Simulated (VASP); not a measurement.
Here is a VASP 6.6.1 calculation.

INCAR

```
SYSTEM = SrVO3
ALGO = Normal ; EDIFF = 1E-7
ENCUT = 520 ; GGA = PE
ISIF = 2 ; ISMEAR = 0
LASPH = .TRUE. ; LCHARG = .TRUE.
LELF = .TRUE. ; LREAL = .FALSE.
LVHAR = .TRUE. ; LWAVE = .FALSE.
NBANDS = 28 ; NELM = 60
PREC = Accurate ; SIGMA = 0.05
```

KPOINTS

```
k-points
0
G
  8 8 8
  0 0 0
```

Contents of POSCAR:

```
SrVO3
1.0
    3.8057070745      0.0000000000      0.0000000000
    0.0000000000      3.8057070745      0.0000000000
    0.0000000000      0.0000000000      3.8057070745
Sr V O
1 1 3
Direct
    0.5000000000      0.5000000000      0.5000000000
    0.0000000000      0.0000000000      0.0000000000
    0.5000000000      0.0000000000      0.0000000000
    0.0000000000      0.5000000000      0.0000000000
    0.0000000000      0.0000000000      0.5000000000
```

Potentials or basis: VASP PAW PBE potentials, release 64 (Sr_sv, V_sv, O).

The run is started by

```console
$ cat potpaw_PBE.64/Sr_sv/POTCAR potpaw_PBE.64/V_sv/POTCAR potpaw_PBE.64/O/POTCAR > POTCAR
$ mpirun -np 1 vasp_std > vasp.out
```

(1) What does it give for the band gap on the k mesh?

(2) Predict the pressure.

Answers

(1) zero (an odd number of electrons rules out a gap without spin polarisation).

(2) 9.1 GPa.

Caveat: the cell stands under pressure; an odd number of electrons without spin polarisation forces a metal; a magnetic or distorted state may lie lower; the run has no spin polarisation; semilocal functionals often make such compounds metallic where correlation or magnetic order opens a gap, which also shifts bond lengths.

Timing: the PBE single point behind this (5 atoms in its input) took 40 s of wall time on one MPI rank of Intel Xeon Platinum 8488C (Sapphire Rapids). The host was shared with other jobs.
